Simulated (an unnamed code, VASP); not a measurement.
**One calculation of AlGa2, two programs**

```
CELL_PARAMETERS angstrom
4.68210 0.00000 0.00000
-2.34105 4.05482 0.00000
0.00000 0.00000 2.87320
ATOMIC_POSITIONS crystal
Al 0.00000 0.00000 0.00000
Ga 0.33333 0.66667 0.41430
Ga 0.66667 0.33333 0.58570
```

Change from the starting cell: species swapped into the TmCd2 type (P-3m1, No. 164).

Alike in both runs: functional PBE; k mesh 6 × 6 × 6; occupations gaussian, width 0.1 eV; no spin polarisation.

The unnamed code relaxed the structure, and its values are those at the end. VASP's run is a single point on that final structure, the one shown.

```csv
,VASP,unnamed code
version,VASP 6.6.1,unnamed code
potentials or method,"VASP PAW PBE potentials, release 64 (Al, Ga_d)","scalar-relativistic, plane waves, PAW"
plane-wave cutoff (eV),520,420
valence electrons in the cell,29,29
```

```tsv
	VASP	unnamed code	unnamed code less VASP
gap on the k mesh at the Fermi level (eV)	none	none	-
pressure (GPa)	0.2	0.1	-0.08
rms of the force components (eV/Å)	0.006	0.005	-0.0009
```

A gap of «none» marks a metal or a gap that the smearing closes.

The k mesh is coarse, so the values compare programs but aren't converged.

Run times:

|  | unnamed code | VASP |
| --- | --- | --- |
| wall time | 13 s | not given |
| run on | 1 thread | 1 core |
| processor | AMD EPYC 7R43 (Zen 3) | AMD EPYC 9755 |
| launch command | `dft run input.yaml --threads 1 --pin off --max-ram 2560MiB --backend cpu --events-out ev --progress --plain --runs-dir out` | `mpirun -np 1 vasp_std > vasp.out` |

Each run was timed once on a host shared with other jobs, which can slow it. The unnamed code's time covers its whole relaxation, of 6 steps. The unnamed code was a development build.
